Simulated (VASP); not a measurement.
# NaCl (Pm-3m) in VASP: settings compared

Aim: see how the results for NaCl move with the level of theory and the settings. Levels: PBE, LDA. Tasks: single point.

Program: VASP 6.6.1. These are calculated values, not measurements. Logs are shortened: lines on timing, memory, paths and dates and some standing lists are left out, and cuts for length are marked.

### Step 1. The cell of the first run

The structure is cubic, space group Pm-3m (No. 221). Conventional cell: a = 3.460 Å, b = 3.460 Å, c = 3.460 Å, α = 90.00°, β = 90.00°, γ = 90.00°. Within 3.9 Å of Na (site symmetry m-3m) lie 8 Cl at 3.00 Å and 6 Na at 3.46 Å. Within 3.9 Å of Cl (site symmetry m-3m) lie 8 Na at 3.00 Å and 6 Cl at 3.46 Å.

### Step 2. Single point, PBE

INCAR reads:

```
PREC     = Accurate       # precision mode
ENCUT    = 500            # plane-wave cutoff, eV
EDIFF    = 1E-6           # SCF threshold, eV
ISMEAR   = 0              # smearing method
SIGMA    = 0.01           # smearing width, eV
LREAL    = False          # projectors in reciprocal space
LASPH    = True           # aspherical terms in the spheres
NELM     = 120            # most SCF steps
ALGO     = Normal         # electronic algorithm
ISIF     = 2              # what is computed and relaxed
LWAVE    = False          # write WAVECAR
LCHARG   = False          # write CHGCAR
GGA      = PE             # functional
NBANDS   = 14             # bands
GGA_COMPAT= False
```

KPOINTS reads:

```
Automatic mesh
0
Gamma
  2 2 2
```

POSCAR reads:

```
NaCl
1.0
    3.4595458397      0.0000000000      0.0000000000
    0.0000000000      3.4595458397      0.0000000000
    0.0000000000      0.0000000000      3.4595458397
Na Cl
1 1
Direct
    0.0000000000      0.0000000000      0.0000000000
    0.5000000000      0.5000000000      0.5000000000
```

Potentials or basis: VASP PAW PBE potentials, release 64 (Na_pv, Cl).

The run is started by

```console
$ cat potpaw_PBE.64/Na_pv/POTCAR potpaw_PBE.64/Cl/POTCAR > POTCAR
$ mpirun -np 1 vasp_std > vasp.out
```

OUTCAR:

```text
PREC = Accurate
   ENCUT = 500
   EDIFF = 1E-6
   ISMEAR = 0
   LREAL = False
   LASPH = True
   NELM = 120
   ISIF = 2
   GGA = PE

 ion  position               nearest neighbor table
   1  0.000  0.000  0.000-
   2  0.500  0.500  0.500-

  LATTYP: Found a simple cubic cell.
 ALAT       =     3.4595458397

  Lattice vectors:

 A1 = (   3.4595458397,   0.0000000000,   0.0000000000)
 A2 = (   0.0000000000,   3.4595458397,   0.0000000000)
 A3 = (   0.0000000000,   0.0000000000,   3.4595458397)

Analysis of symmetry for initial positions (statically):
=====================================================================
 Subroutine PRICEL returns:
 Original cell was already a primitive cell.

 Routine SETGRP: Setting up the symmetry group for a
 simple cubic supercell.

 Subroutine GETGRP returns: Found 48 space group operations
 (whereof 48 operations were pure point group operations)
 out of a pool of 48 trial point group operations.

The static configuration has the point symmetry O_h .

Analysis of symmetry for dynamics (positions and initial velocities):
=====================================================================
 Subroutine PRICEL returns:
 Original cell was already a primitive cell.

 Routine SETGRP: Setting up the symmetry group for a
 simple cubic supercell.

 Subroutine GETGRP returns: Found 48 space group operations
 (whereof 48 operations were pure point group operations)
 out of a pool of 48 trial point group operations.

The dynamic configuration has the point symmetry O_h .

 Subroutine INISYM returns: Found 48 space group operations
 (whereof 48 operations are pure point group operations),
 and found     1 'primitive' translations

----------------------------------------------------------------------------------------

                                     Primitive cell

  volume of cell :      41.4054

  direct lattice vectors                    reciprocal lattice vectors
     3.459545840  0.000000000  0.000000000     0.289055282  0.000000000  0.000000000
     0.000000000  3.459545840  0.000000000     0.000000000  0.289055282  0.000000000
     0.000000000  0.000000000  3.459545840     0.000000000  0.000000000  0.289055282

  length of vectors
     3.459545840  3.459545840  3.459545840     0.289055282  0.289055282  0.289055282

  position of ions in fractional coordinates (direct lattice)
     0.000000000  0.000000000  0.000000000
     0.500000000  0.500000000  0.500000000

  ion indices of the primitive-cell ions
   primitive index   ion index
                 1           1
                 2           2

----------------------------------------------------------------------------------------

 KPOINTS: Automatic mesh

Automatic generation of k-mesh.
 Grid dimensions read from file:
 generate k-points for:    2    2    2

 Generating k-lattice:

  Cartesian coordinates                     Fractional coordinates (reciprocal lattice)
     0.144527641  0.000000000  0.000000000     0.500000000  0.000000000  0.000000000
     0.000000000  0.144527641  0.000000000     0.000000000  0.500000000  0.000000000
     0.000000000  0.000000000  0.144527641     0.000000000  0.000000000  0.500000000

  Length of vectors
     0.144527641  0.144527641  0.144527641

  Shift w.r.t. Gamma in fractional coordinates (k-lattice)
     0.000000000  0.000000000  0.000000000

 Subroutine IBZKPT returns following result:
 ===========================================

 Found      4 irreducible k-points:

 Following reciprocal coordinates:
            Coordinates               Weight
  0.000000  0.000000  0.000000      1.000000
  0.500000  0.000000  0.000000      3.000000
  0.500000  0.500000  0.000000      3.000000
  0.500000  0.500000  0.500000      1.000000
   k-points           NKPTS =      4   k-points in BZ     NKDIM =      4   number of bands    NBANDS=     14
   number of dos      NEDOS =    301   number of ions     NIONS =      2
   total plane-waves  NPLWV =  21952
   dimension x,y,z NGX =    28 NGY =   28 NGZ =   28
   dimension x,y,z NGXF=    56 NGYF=   56 NGZF=   56
   ions per type =               1   1
   NGX,Y,Z   is equivalent  to a cutoff of  13.46, 13.46, 13.46 a.u.
   NGXF,Y,Z  is equivalent  to a cutoff of  26.91, 26.91, 26.91 a.u.
 SYSTEM =  unknown system
   PREC   = accura    normal or accurate (medium, high low for compatibility)
   ISTART =      0    job   : 0-new  1-cont  2-samecut
   ICHARG =      2    charge: 1-file 2-atom 10-const
   ISPIN  =      1    spin polarized calculation?
   LNONCOLLINEAR =      F non collinear calculations
   LSORBIT =      F    spin-orbit coupling
   LASPH  =      T    aspherical Exc in radial PAW
   ENCUT  =  500.0 eV  36.75 Ry    6.06 a.u.   6.31  6.31  6.31*2*pi/ulx,y,z
   NELM   =    120;   NELMIN=  2; NELMDL= -5     # of ELM steps
   EDIFF  = 0.1E-05   stopping-criterion for ELM
   LREAL  =      F    real-space projection
   EDIFFG = 0.1E-04   stopping-criterion for IOM
   NSW    =      0    number of steps for IOM
   IBRION =     -1    ionic relax: 0-MD 1-quasi-New 2-CG
   NFREE  =      0    steps in history (QN), initial steepest desc. (CG)
   ISIF   =      2    stress and relaxation
   ISYM   =      2    0-nonsym 1-usesym 2-fastsym
   POTIM  = 0.5000    time-step for ionic-motion
   TEBEG  =    0.0;   TEEND  =   0.0 temperature during run
   PSTRESS=    0.0 pullay stress
   NELECT =      14.0000    total number of electrons
   NUPDOWN=      -1.0000    fix difference up-down
   EMIN   =  10.00;   EMAX   =-10.00  energy-range for DOS
   EFERMI =   0.00;   METHOD = LEGACY
   ISMEAR =     0;   SIGMA  =   0.01  broadening in eV -4-tet -1-fermi 0-gaus
   EFERMI_NEDOS =   21; number of points for ismear=-14 and -15
   IALGO  =     38    algorithm
   IMIX   =      4    mixing-type and parameters
     AMIX     =   0.40;   BMIX     =  1.00
     AMIX_MAG =   1.60;   BMIX_MAG =  1.00
  volume/ion in A,a.u.               =      20.70       139.71
  Fermi-wavevector in a.u.,A,eV,Ry     =   1.140508  2.155248 17.697901  1.300759
  Thomas-Fermi vector in A             =   2.277210
   LORBIT       =      0    0 simple, 1 ext, 2 COOP (PROOUT), +10 PAW based schemes
   GGA     = PE    functional components
   LHFCALC =     F    Hartree Fock is set to
   AEXX    =    0.0000 exact exchange contribution
   IVDW    =     0    specifies the selected vdW correction
   LEPSILON=     F    determine dielectric tensor
   LRPA    =     F    only Hartree local field effects (RPA)
 non-spin polarized calculation
 Gauss-broadening in eV      SIGMA  =   0.01
  energy-cutoff  :      500.00
  volume of cell :       41.41
 maximum number of plane-waves:      1064
 NGX is ok and might be reduce to    28
   NGX = 13   NGY = 13   NGZ = 13

 number of electron      13.9999999 magnetization

 Free energy of the ion-electron system (eV)
  ---------------------------------------------------
  ext. energy  EPLUGINS =         0.00000000
  ---------------------------------------------------
  free energy    TOTEN  =        -5.92837859 eV

  energy without entropy =       -5.92837859  energy(sigma->0) =       -5.92837859

 E-fermi :   1.1049     XC(G=0):  -8.5094

 val. band max:        0.9759694593   @ k =   0.5000   0.5000   0.0000
 cond. band min:       4.8932731163   @ k =   0.0000   0.0000   0.0000
 fundamental gap:      3.9173036570
 Fermi energy:         1.1049023867

 k-point     1 :       0.0000    0.0000    0.0000
  band No.  band energies     occupation
      1     -21.5098      2.00000
      2     -21.5098      2.00000
      3     -21.5098      2.00000
      4     -12.5150      2.00000
      5       0.4360      2.00000
      6       0.4360      2.00000
      7       0.4360      2.00000
      8       4.8933      0.00000
      9       9.3563      0.00000
     10       9.3563      0.00000
     11      16.7871      0.00000
     12      16.7877      0.00000
     13      16.8574      0.00000
     14      16.8619      0.00000

 k-point     2 :       0.5000    0.0000    0.0000
  band No.  band energies     occupation
      1     -21.5554      2.00000
      2     -21.5057      2.00000
      3     -21.5057      2.00000
      4     -12.1095      2.00000
      5      -2.2150      2.00000
      6       0.6921      2.00000
      7       0.6921      2.00000
      8       7.8459      0.00000
      9       9.6411      0.00000
     10      11.3441      0.00000
     11      12.7030      0.00000
     12      12.7030      0.00000
     13      13.8659      0.00000
     14      17.9386      0.00000

 k-point     3 :       0.5000    0.5000    0.0000
  band No.  band energies     occupation
      1     -21.5454      2.00000
      2     -21.5454      2.00000
      3     -21.5021      2.00000
      4     -11.8105      2.00000
      5      -1.4740      2.00000
      6      -1.4740      2.00000
      7       0.9760      2.00000
      8       6.2771      0.00000
      9      10.7929      0.00000
     10      12.0984      0.00000
     11      12.0984      0.00000
     12      13.4504      0.00000
     13      13.4504      0.00000
     14      18.6759      0.00000

 k-point     4 :       0.5000    0.5000    0.5000
  band No.  band energies     occupation
      1     -21.5393      2.00000
      2     -21.5393      2.00000
      3     -21.5393      2.00000
      4     -11.5031      2.00000
      5      -1.0263      2.00000
      6      -1.0263      2.00000
      7      -1.0263      2.00000
      8       7.8847      0.00000
      9       7.8847      0.00000
     10       7.8847      0.00000
     11      12.5942      0.00000
     12      17.1100      0.00000
     13      17.1100      0.00000
     14      17.1100      0.00000

------------------------ aborting loop because EDIFF is reached ----------------------------------------

  FORCE on cell =-STRESS in cart. coord.  units (eV):
  Direction    XX          YY          ZZ          XY          YZ          ZX
  --------------------------------------------------------------------------------------
  -------------------------------------------------------------------------------------
  Total        1.3548288      1.3548288      1.3548288     -0.0000000      0.0000000      0.0000000
  in kB       52.4249144     52.4249144     52.4249144     -0.0000000      0.0000000      0.0000000
  external PRESSURE =      52.4249144 kB  Pullay stress =       0.0000000 kB

 VOLUME and BASIS-vectors are now :
 -----------------------------------------------------------------------------
  energy-cutoff  :      500.00
  volume of cell :       41.41
      direct lattice vectors                 reciprocal lattice vectors
     3.459545840  0.000000000  0.000000000     0.289055282  0.000000000  0.000000000
     0.000000000  3.459545840  0.000000000     0.000000000  0.289055282  0.000000000
     0.000000000  0.000000000  3.459545840     0.000000000  0.000000000  0.289055282

 POSITION                                       TOTAL-FORCE (eV/Angst)
 -----------------------------------------------------------------------------------
      0.00000      0.00000      0.00000         0.000000      0.000000      0.000000
      1.72977      1.72977      1.72977         0.000000      0.000000      0.000000
 -----------------------------------------------------------------------------------
    total drift:                               -0.000000      0.000000      0.000000

  FREE ENERGIE OF THE ION-ELECTRON SYSTEM (eV)
  ---------------------------------------------------
  free  energy   TOTEN  =        -5.9283785911 eV

  energy  without entropy=       -5.9283785911  energy(sigma->0) =       -5.92837859
```

Wall time 1.9 s (1 thread of Intel Xeon 6975P-C (Granite Rapids), shared host); peak memory 0.14 GiB.

Results:

```yaml
Free_energy: -5.9284 eV
Pressure: 5.2 GPa
Band_gap_on_the_k_mesh: 3.92 eV (least direct gap 4.46 eV)
```

Caveat: the k points lie up to 0.91 Å⁻¹ apart. A k mesh can miss the band edges.

### Step 3. Single point, LDA

INCAR reads:

```
PREC = Accurate
ENCUT = 500
EDIFF = 1E-6
ISMEAR = 0
SIGMA = 0.01
LREAL = False
LASPH = True
NELM = 120
ALGO = Normal
ISIF = 2
LWAVE = False
LCHARG = False
NBANDS = 14
GGA_COMPAT = False
```

KPOINTS reads:

```
regular mesh
0
Gamma
  2 2 2
```

POSCAR is that of step 2.

Potentials or basis: VASP PAW LDA potentials, release 64 (Na_pv, Cl).

The run is started by

```console
$ cat potpaw_LDA.64/Na_pv/POTCAR potpaw_LDA.64/Cl/POTCAR > POTCAR
$ mpirun -np 1 vasp_std > vasp.out
```

Wall time 1.3 s (1 thread of Intel Xeon 6975P-C (Granite Rapids), shared host); peak memory 0.12 GiB.

The run converged. Its results:

```
Free energy            : -6.5116 eV
Pressure               : 2.1 GPa
Band gap on the k mesh : 3.48 eV (least direct gap 4.04 eV)
```

Levels at points of the mesh, in eV from the valence-band top:
```csv
k point,band 4,band 5,band 6,band 7,band 8,band 9,band 10,band 11
"(0.00, 0.00, 0.00)",-13.44,-0.56,-0.56,-0.56,3.48,8.01,8.01,15.34
"(0.50, 0.00, 0.00)",-13.01,-3.34,-0.30,-0.30,6.42,8.30,10.10,11.45
"(0.50, 0.50, 0.00)",-12.70,-2.55,-2.55,0.00,4.89,9.47,10.66,10.66
"(0.50, 0.50, 0.50)",-12.38,-2.07,-2.07,-2.07,6.50,6.50,6.50,11.21
```

Caveat: the k points lie up to 0.91 Å⁻¹ apart. A k mesh can miss the band edges.
